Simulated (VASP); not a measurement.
# Sn8BO16 (a cell with a defect): single point with PBE

Sn8BO16 (a cell with a defect):

```
Sn O B
1.0
     4.82746    4.82746    0.00000
    -4.82746    4.82746    0.00000
     0.00000    0.00000    6.47591
Sn O B
8 16 1
Direct
  0.98308 0.51166 0.26032
  0.51785 0.98558 0.26169
  0.98678 0.98118 0.98616
  0.51232 0.51621 0.98751
  0.98738 0.48106 0.74526
  0.51126 0.01710 0.74659
  0.01807 0.98774 0.50143
  0.48186 0.51093 0.50259
  0.00753 0.80891 0.24245
  0.43858 0.29291 0.23432
  0.06112 0.20287 0.23624
  0.49214 0.68838 0.24402
  0.29389 0.05994 0.01049
  0.80959 0.49068 0.00437
  0.20417 0.43752 0.01333
  0.68976 0.00605 0.00491
  0.00937 0.78686 0.75017
  0.50474 0.31796 0.74555
  0.99581 0.18075 0.74578
  0.48948 0.71154 0.75318
  0.31884 0.99498 0.50258
  0.78739 0.48975 0.49477
  0.18163 0.50384 0.50252
  0.71231 0.01028 0.49736
  0.25013 0.24799 0.12359
```

| Property | Result |
| --- | --- |
| Program | VASP 6.6.1 |
| Task | single point |
| Functional | PBE |
| Potentials or basis | VASP PAW PBE potentials, release 64 (Sn_d, O, B) |
| Cutoff | 520 eV |
| k mesh | 1 × 1 × 1 |
| Occupations | fermi-dirac, width 0.01 eV |
| Spin | collinear spin |
| Starting moments | [0.02, 0.03, 0.02, 0.02, 0.03, 0.03, 0.03, 0.03, 0.02, 0.02, 0.02, 0.02, 0.02, 0.02, 0.02, 0.02, 0.02, 0.02, 0.02, 0.02, 0.02, 0.02, 0.02, 0.02, 0.0] μB |
| Fixed moment | 1 μB |
| Dipole correction | no |
| Charge | 2 |
| Further INCAR settings | ALGO = Normal; EDIFF = 1e-06; NBANDS = 128; NELECT = 209.0 |

```json
{"Largest force": "0.249 eV/Å", "Net moment": "1.00 μB per cell", "Site moments": "Sn +0.07, +0.08 (each value once); O +0.02, +0.01 (each value once); B +0.01 μB", "Valence electrons inside the program's atomic spheres": "Sn 12.24, 12.15 (each value once); O 5.05, 5.08, 5.03, 5.04 (each value once); B 1.91"}
```

Forces in eV/Å, atoms in the order of the input:
```
Sn   0.072  0.039  0.101
Sn  -0.087 -0.022  0.098
Sn  -0.045  0.073 -0.100
Sn   0.071 -0.072 -0.106
Sn  -0.089  0.122 -0.099
Sn   0.070 -0.113 -0.104
Sn  -0.125 -0.085  0.086
Sn   0.124  0.085  0.117
O   -0.210  0.074  0.067
O   -0.122  0.019  0.094
O    0.137  0.061 -0.007
O    0.185 -0.053  0.015
O    0.037  0.180  0.043
O    0.078  0.235 -0.023
O    0.021 -0.126 -0.088
O   -0.091 -0.225 -0.020
O    0.044 -0.125  0.055
O   -0.031  0.160 -0.067
O    0.041 -0.191 -0.142
O   -0.033  0.093 -0.071
O    0.179  0.018  0.075
O   -0.083 -0.035  0.059
O   -0.191 -0.082  0.072
O    0.114  0.015 -0.059
B   -0.066 -0.046  0.005
```

It took 5.1 min on 1 thread of Intel(R) Xeon(R) Processor (Emerald Rapids) (shared host), peak memory 0.45 GiB.

Caveat: the k points lie up to 0.97 Å⁻¹ apart, too coarse for converged energies, forces and pressures; the cell carries a net charge on a neutralising background, which shifts energy and pressure; the total moment is fixed, so each spin has its own Fermi level and the state may be an excited one.
